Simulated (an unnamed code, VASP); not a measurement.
One calculation of SiPtPb3, two programs

```
CELL_PARAMETERS angstrom
5.62254 -0.35149 0.31844
-0.34980 5.16009 -0.43096
0.33094 -0.43538 5.10822
ATOMIC_POSITIONS crystal
Si 0.08949 0.87684 0.08154
Pt 0.49861 0.50613 0.48306
Pb 0.98488 0.41086 0.34334
Pb 0.32358 0.01270 0.59394
Pb 0.60343 0.69347 0.99812
```

Change from the starting cell: cubic perovskite type (Pm-3m, No. 221); cell x1, atoms moved at random (sigma 0.05 Å) and cell strained at random (1.5 %), then relaxed without symmetry.

Alike in both runs: functional PBE; k mesh 4 × 4 × 4; occupations gaussian, width 0.1 eV; no spin polarisation.

The unnamed code relaxed the structure, and its values are those at the end. VASP's run is a single point on that final structure, the one shown.

```csv
,VASP,unnamed code
version,VASP 6.6.1,unnamed code
potentials or method,"VASP PAW PBE potentials, release 64 (Si, Pt, Pb_d)","scalar-relativistic, plane waves, PAW"
plane-wave cutoff (eV),500,420
valence electrons in the cell,56,64
```

|  | VASP | unnamed code | unnamed code less VASP |
| --- | --- | --- | --- |
| gap on the k mesh at the Fermi level (eV) | none | none | - |
| pressure (GPa) | 0.0 | 0.0 | +0.03 |
| rms of the force components (eV/Å) | 0.003 | 0.003 | -0.0001 |

A gap of «none» marks a metal or a gap that the smearing closes. VASP's potentials hold 56 valence electrons a cell and the unnamed code's 64, so a difference there can come from the potentials and not from the codes.

Spin-orbit coupling is off throughout.

How long it took:

|  | unnamed code | VASP |
| --- | --- | --- |
| wall time | 8.7 min | not given |
| run on | 1 thread | 1 core |
| processor | Arm Neoverse V2 | Intel Xeon 6975P-C (Granite Rapids) |
| launch command | `dft run input.yaml --threads 1 --pin off --max-ram 2560MiB --backend cpu --events-out ev --progress --plain --runs-dir out` | `mpirun -np 1 vasp_std > vasp.out` |

Each time is that of a single run on a host shared with other jobs, which can slow it. The unnamed code's time covers its whole relaxation, of 20 steps. The unnamed code was a development build. These times show the scale of the cost.
